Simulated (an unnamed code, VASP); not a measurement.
TiTeS in VASP and in the unnamed code

```xyz
3
Lattice="3.5560 0.0000 0.0000 -1.7780 3.0180 0.0000 0.0000 0.0000 31.0788" Properties=species:S:1:pos:R:3 pbc="T T T"
Ti    0.0000    2.0034    9.2136
S     1.7780    1.0118   10.5114
Te    1.7780    1.0088    7.2750
```

Change from the starting cell: uniaxial_y strain -2.0%.

Alike in both runs: task single point; functional HSE06; k mesh 6 × 6 × 1; occupations fermi-dirac, width 0.02 eV; no spin polarisation.

|  | VASP | unnamed code |
| --- | --- | --- |
| version | VASP 6.6.1 | unnamed code |
| potentials or method | VASP PAW PBE potentials, release 64 (Ti_sv, S, Te) | plane waves, PAW |
| plane-wave cutoff (eV) | 520 | 420 |
| valence electrons in the cell | 24 | 34 |

The unnamed code gave:

| Property | Result |
| --- | --- |
| rms of the force components (eV/Å) | 0.143 |

**Question.** What did VASP give for the same quantities?

**Answer.** rms of the force components (eV/Å): 0.154.

Atom by atom the forces differ by 0.011 eV/Å (rms over components). The functional is the same, so the differences come from potentials, cutoffs and numerics. VASP's potentials hold 24 valence electrons a cell and the unnamed code's 34, so a difference there can come from the potentials and not from the codes. The unnamed code's warnings: stress exchange threshold loose, stress scf threshold loose.

Neither program's run includes spin-orbit coupling.

Time and hardware:

|  | VASP | unnamed code |
| --- | --- | --- |
| wall time | not given | 271 s |
| run on | 4 cores (one MPI rank each) | 4 threads |
| processor | Intel Xeon Platinum 8259CL (Skylake/Cascade Lake) | Arm Neoverse V1 |
| launch command | `mpirun -np 4 vasp_std > vasp.out` | `dft run input.yaml --threads 4 --pin off --max-ram 5529MiB --backend cpu --events-out ev --progress --plain --runs-dir out` |

Each time is that of a single run on a host shared with other jobs, which can slow it. A run may also have computed things that aren't shown. The unnamed code was a development build.
